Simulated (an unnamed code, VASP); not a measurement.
**Br: VASP beside the unnamed code**

The input INCAR:

```
SYSTEM = Br
  ALGO = Normal
  EDIFF = 1E-7
  EDIFFG = -0.01
  ENCUT = 600
  GGA = RE
  IBRION = 2
  ISIF = 3
  ISMEAR = -1
  LASPH = .True.
  LCHARG = .False.
  LREAL = .False.
  LWAVE = .False.
  NELM = 80
  NSW = 80
  PREC = Accurate
  SIGMA = 0.05
```

KPOINTS

```
k-points
0
Gamma
  5 5 2
  0 0 0
```

File POSCAR:

```
Br
1.0
    3.2836000000     -2.2339000000      0.0000000000
    3.2836000000      2.2339000000      0.0000000000
    0.0000000000      0.0000000000      8.6938000000
Br
4
Direct
    0.8610000000      0.1390000000      0.1114000000
    0.6390000000      0.3610000000      0.6114000000
    0.1390000000      0.8610000000      0.8886000000
    0.3610000000      0.6390000000      0.3886000000
```

Input for the unnamed code:

```yaml
crystal:
  lattice:
    - [3.2836, -2.2339, 0.0]
    - [3.2836, 2.2339, 0.0]
    - [0.0, 0.0, 8.6938]
  atoms:
    - { symbol: Br, position: [0.861, 0.139, 0.1114] }
    - { symbol: Br, position: [0.639, 0.361, 0.6114] }
    - { symbol: Br, position: [0.139, 0.861, 0.8886] }
    - { symbol: Br, position: [0.361, 0.639, 0.3886] }
hamiltonian:
  xc: revpbe
  pseudopotentials:
    kind: paw
    paw:
      Br: "pseudopotentials/Br.paw"
basis:
  ecutwfc: 420
  fft_grid_basis: typed
kpoints:
  mp_grid: { grid: [5, 5, 2], shift: [0, 0, 0] }
magnetization:
  spin_polarized: false
scf:
  occupations: { method: fermi_dirac, width: 0.05 }
relax:
  max_steps: 60
  f_tol: 0.01
  cell: {}
```

Alike in both runs: task relaxation of cell and atoms; functional revPBE; k mesh 5 × 5 × 2; occupations fermi-dirac, width 0.05 eV; no spin polarisation.

|  | VASP | unnamed code |
| --- | --- | --- |
| version | VASP 6.6.1 | unnamed code |
| potentials or method | VASP PAW PBE potentials, release 64 (Br), cutoff 600 eV | plane waves (420 eV) with PAW, scalar-relativistic |
| valence electrons in the cell | 28 | 28 |

|  | VASP | unnamed code | unnamed code less VASP |
| --- | --- | --- | --- |
| relaxed volume (Å³/atom) | 53.19 | 55.91 | +2.719 |
| relaxed cell length with the largest relative difference (Å) | 5.565 | 5.788 | +0.2232 |

VASP's potentials were made for PBE, not for revPBE. One of these differences is far larger than is usual between the two programs; its cause wasn't traced.

Noted on VASP's run: the volume moved by over 15 %.
